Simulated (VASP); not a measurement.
# LiNbO3 (R-3) in VASP: single point with PBE+D3(BJ)

Aim: the single point of LiNbO3 with PBE+D3(BJ).

Everything below comes from runs of VASP 6.6.1. Logs are shortened: lines on timing, memory, paths and dates and some standing lists are left out, and cuts for length are marked.

## Step 1: The cell of the first run

Symmetry: R-3, No. 148, trigonal system. Conventional cell: a = 5.201 Å, b = 5.201 Å, c = 14.151 Å, α = 90.00°, β = 90.00°, γ = 120.00°. Li (site symmetry 3) has 6 O at 2.12 to 2.24 Å within 2.8 Å. Nb (site symmetry 3) has 6 O at 1.89 to 2.14 Å within 2.5 Å. O (site symmetry 1) has 2 Nb at 1.89 to 2.14 Å and 2 Li at 2.12 to 2.24 Å within 2.5 Å.

## Step 2: Single point, PBE+D3(BJ)

File INCAR:

```
SYSTEM = LiNbO3
  ALGO = Normal
  EDIFF = 1E-6
  ENCUT = 520
  GGA = PE
  ISIF = 2
  ISMEAR = 0
  IVDW = 12
  LASPH = .TRUE.
  LCHARG = .FALSE.
  LREAL = .FALSE.
  LWAVE = .FALSE.
  NBANDS = 45
  NELM = 60
  PREC = Accurate
  SIGMA = 0.1
```

File KPOINTS:

```
k-points
0
G
  6 6 6
  0 0 0
```

File POSCAR:

```
LiNbO3
1.0
    2.6006700470      1.5014975517      4.7171030995
   -2.6006700470      1.5014975517      4.7171030995
    0.0000000000     -3.0029951034      4.7171030995
Li Nb O
2 2 6
Direct
    0.3569393881      0.3569393881      0.3569393881
    0.6430606119      0.6430606119      0.6430606119
    0.1435687237      0.1435687237      0.1435687237
    0.8564312763      0.8564312763      0.8564312763
    0.5618634424      0.9548861119      0.2185032660
    0.2185032660      0.5618634424      0.9548861119
    0.9548861119      0.2185032660      0.5618634424
    0.4381365576      0.0451138881      0.7814967340
    0.7814967340      0.4381365576      0.0451138881
    0.0451138881      0.7814967340      0.4381365576
```

Potentials or basis: VASP PAW PBE potentials, release 64 (Li_sv, Nb_sv, O).

Started as:

```
$ cat potpaw_PBE.64/Li_sv/POTCAR potpaw_PBE.64/Nb_sv/POTCAR potpaw_PBE.64/O/POTCAR > POTCAR
$ mpirun -np 1 vasp_std > vasp.out
```

OUTCAR:

```text
SYSTEM = LiNbO3
   EDIFF = 1E-6
   ENCUT = 520
   GGA = PE
   ISIF = 2
   ISMEAR = 0
   IVDW = 12
   LASPH = .TRUE.
   LREAL = .FALSE.
   NELM = 60
   PREC = Accurate
 IVDW          = 12

 ion  position               nearest neighbor table
   1  0.357  0.357  0.357-   9 2.12   8 2.12  10 2.12   7 2.24   6 2.24   5 2.24
   2  0.643  0.643  0.643-   6 2.12   5 2.12   7 2.12  10 2.24   9 2.24   8 2.24
   3  0.144  0.144  0.144-  10 1.89   8 1.89   9 1.89   7 2.14   6 2.14   5 2.14
   4  0.856  0.856  0.856-   7 1.89   5 1.89   6 1.89  10 2.14   9 2.14   8 2.14
   5  0.562  0.955  0.219-   4 1.89   2 2.12   3 2.14   1 2.24
   6  0.219  0.562  0.955-   4 1.89   2 2.12   3 2.14   1 2.24
   7  0.955  0.219  0.562-   4 1.89   2 2.12   3 2.14   1 2.24
   8  0.438  0.045  0.781-   3 1.89   1 2.12   4 2.14   2 2.24
   9  0.781  0.438  0.045-   3 1.89   1 2.12   4 2.14   2 2.24
  10  0.045  0.781  0.438-   3 1.89   1 2.12   4 2.14   2 2.24

  LATTYP: Found a trigonal (rhomboedric) cell.
 ALAT       =     5.5918727849
 COS(alpha) =     0.5674005710

  Lattice vectors:

 A1 = (   2.6006700470,   1.5014975517,   4.7171030995)
 A2 = (  -2.6006700470,   1.5014975517,   4.7171030995)
 A3 = (   0.0000000000,  -3.0029951034,   4.7171030995)

Analysis of symmetry for initial positions (statically):
=====================================================================
 Subroutine PRICEL returns:
 Original cell was already a primitive cell.

 Routine SETGRP: Setting up the symmetry group for a
 trigonal (rhombohedral) supercell.

 Subroutine GETGRP returns: Found  6 space group operations
 (whereof  6 operations were pure point group operations)
 out of a pool of 12 trial point group operations.

The static configuration has the point symmetry S_6 .

Analysis of symmetry for dynamics (positions and initial velocities):
=====================================================================
 Subroutine PRICEL returns:
 Original cell was already a primitive cell.

 Routine SETGRP: Setting up the symmetry group for a
 trigonal (rhombohedral) supercell.

 Subroutine GETGRP returns: Found  6 space group operations
 (whereof  6 operations were pure point group operations)
 out of a pool of 12 trial point group operations.

The dynamic configuration has the point symmetry S_6 .

 Subroutine INISYM returns: Found  6 space group operations
 (whereof  6 operations are pure point group operations),
 and found     1 'primitive' translations

----------------------------------------------------------------------------------------
[... 121 lines left out ...]
   NUPDOWN=      -1.0000    fix difference up-down
   EMIN   =  10.00;   EMAX   =-10.00  energy-range for DOS
   EFERMI =   0.00;   METHOD = LEGACY
   ISMEAR =     0;   SIGMA  =   0.10  broadening in eV -4-tet -1-fermi 0-gaus
   EFERMI_NEDOS =   21; number of points for ismear=-14 and -15
   IALGO  =     38    algorithm
   IMIX   =      4    mixing-type and parameters
     AMIX     =   0.40;   BMIX     =  1.00
     AMIX_MAG =   1.60;   BMIX_MAG =  1.00
  volume/ion in A,a.u.               =      11.05        74.58
  Fermi-wavevector in a.u.,A,eV,Ry     =   1.392405  2.631264 26.378870  1.938792
  Thomas-Fermi vector in A             =   2.516151
   LORBIT       =      0    0 simple, 1 ext, 2 COOP (PROOUT), +10 PAW based schemes
   GGA     = PE    functional components
   LHFCALC =     F    Hartree Fock is set to
   AEXX    =    0.0000 exact exchange contribution
   IVDW    =    12    specifies the selected vdW correction
   LEPSILON=     F    determine dielectric tensor
   LRPA    =     F    only Hartree local field effects (RPA)
 non-spin polarized calculation
 Gauss-broadening in eV      SIGMA  =   0.10
  energy-cutoff  :      520.00
  volume of cell :      110.52
 maximum number of plane-waves:      3000
 NGX is ok and might be reduce to    42
   NGX = 21   NGY = 21   NGZ = 21

 number of electron      67.9999986 magnetization

 Free energy of the ion-electron system (eV)
  ---------------------------------------------------
  ext. energy  EPLUGINS =         0.00000000
  ---------------------------------------------------
  free energy    TOTEN  =       -79.80080680 eV

  energy without entropy =      -79.80080680  energy(sigma->0) =      -79.80080680

 E-fermi :   3.5296     XC(G=0): -10.5386

 val. band max:        3.0211881834   @ k =  -0.3333  -0.3333   0.1667
 cond. band min:       6.9722581732   @ k =  -0.3333   0.1667   0.1667
 fundamental gap:      3.9510699898
 Fermi energy:         3.5295506670

 k-point     1 :       0.0000    0.0000    0.0000
  band No.  band energies     occupation
      1     -51.0007      2.00000
      2     -50.9166      2.00000
      3     -39.4380      2.00000
      4     -39.4279      2.00000
      5     -27.4704      2.00000
      6     -27.4704      2.00000
[... 1141 lines left out ...]
     44      11.5738      0.00000
     45      12.0768      0.00000

 [... further k-points ...]

------------------------ aborting loop because EDIFF is reached ----------------------------------------

 Edisp (eV)   -2.19142

 E8    (eV) :    -0.8679

  FORCE on cell =-STRESS in cart. coord.  units (eV):
  Direction    XX          YY          ZZ          XY          YZ          ZX
  --------------------------------------------------------------------------------------
  -------------------------------------------------------------------------------------
  Total      -0.15461    -0.15461    -0.21872     0.00000     0.00000     0.00000
  in kB      -2.24129    -2.24129    -3.17082     0.00000     0.00000     0.00000
  external pressure =       -2.55 kB  Pullay stress =        0.00 kB

 VOLUME and BASIS-vectors are now :
 -----------------------------------------------------------------------------
  energy-cutoff  :      520.00
  volume of cell :      110.52
      direct lattice vectors                 reciprocal lattice vectors
     2.600670047  1.501497552  4.717103100     0.192258145  0.111000292  0.070664839
    -2.600670047  1.501497552  4.717103100    -0.192258145  0.111000292  0.070664839
     0.000000000 -3.002995103  4.717103100     0.000000000 -0.222000584  0.070664839

 POSITION                                       TOTAL-FORCE (eV/Angst)
 -----------------------------------------------------------------------------------
      0.00000      0.00000      5.05116         0.000000     -0.000000      0.007691
      0.00000      0.00000      9.10015         0.000000     -0.000000     -0.007691
      0.00000      0.00000      2.03169         0.000000     -0.000000     -0.003103
      0.00000      0.00000     12.11962         0.000000     -0.000000      0.003103
     -1.02212      1.62123      8.18537         0.007818     -0.016198      0.023231
     -0.89297     -1.69580      8.18537         0.010119      0.014869      0.023231
      1.91509      0.07457      8.18537        -0.017937      0.001329      0.023231
      1.02212     -1.62123      5.96594        -0.007818      0.016198     -0.023231
      0.89297      1.69580      5.96594        -0.010119     -0.014869     -0.023231
     -1.91509     -0.07457      5.96594         0.017937     -0.001329     -0.023231
 -----------------------------------------------------------------------------------
    total drift:                                0.000000      0.000000      0.000000

  FREE ENERGIE OF THE ION-ELECTRON SYSTEM (eV)
  ---------------------------------------------------
  free  energy   TOTEN  =       -81.9922282865 eV

  energy  without entropy=      -81.9922282865  energy(sigma->0) =      -81.99222829
```

Wall time 4.7 min (1 thread of Intel Xeon 6975P-C, shared host); peak memory 0.35 GiB.

What came out:

| Quantity | Value |
| --- | --- |
| Free energy | -81.9922 eV |
| Largest force | 0.029 eV/Å |
| Band gap on the k mesh | 3.95 eV, indirect (the least direct gap lies 1.6 meV higher) |
| Dispersion energy per atom | -0.219 eV |

Forces on the atoms (eV/Å):
```
Li   0.000  0.000  0.008
Li   0.000  0.000 -0.008
Nb   0.000  0.000 -0.003
Nb   0.000  0.000  0.003
O    0.008 -0.016  0.023
O    0.010  0.015  0.023
O   -0.018  0.001  0.023
O   -0.008  0.016 -0.023
O   -0.010 -0.015 -0.023
O    0.018 -0.001 -0.023
```

Levels at points of the mesh, in eV from the valence-band top:
| k point | band 30 | band 31 | band 32 | band 33 | band 34 | band 35 | band 36 | band 37 | band 38 | band 39 |
| --- | --- | --- | --- | --- | --- | --- | --- | --- | --- | --- |
| (0.00, 0.00, 0.00) | -0.52 | -0.50 | -0.32 | -0.21 | -0.21 | 4.37 | 4.71 | 4.84 | 4.84 | 5.10 |
| (0.50, 0.00, 0.00) | -0.66 | -0.37 | -0.22 | -0.17 | -0.13 | 3.98 | 4.06 | 4.74 | 4.90 | 5.36 |
| (0.50, 0.50, 0.00) | -0.78 | -0.43 | -0.29 | -0.21 | -0.06 | 3.96 | 4.43 | 4.76 | 4.87 | 5.33 |
| (0.50, 0.50, 0.50) | -0.42 | -0.35 | -0.35 | -0.30 | -0.30 | 4.35 | 4.84 | 4.84 | 4.98 | 5.14 |

Caveat: the cutoff is under 1.25 times the usual one of these potentials, so pressure, stress and relaxed cells hold a basis-set (Pulay) error. PBE gaps usually lie below the measured ones, often by a third to a half.
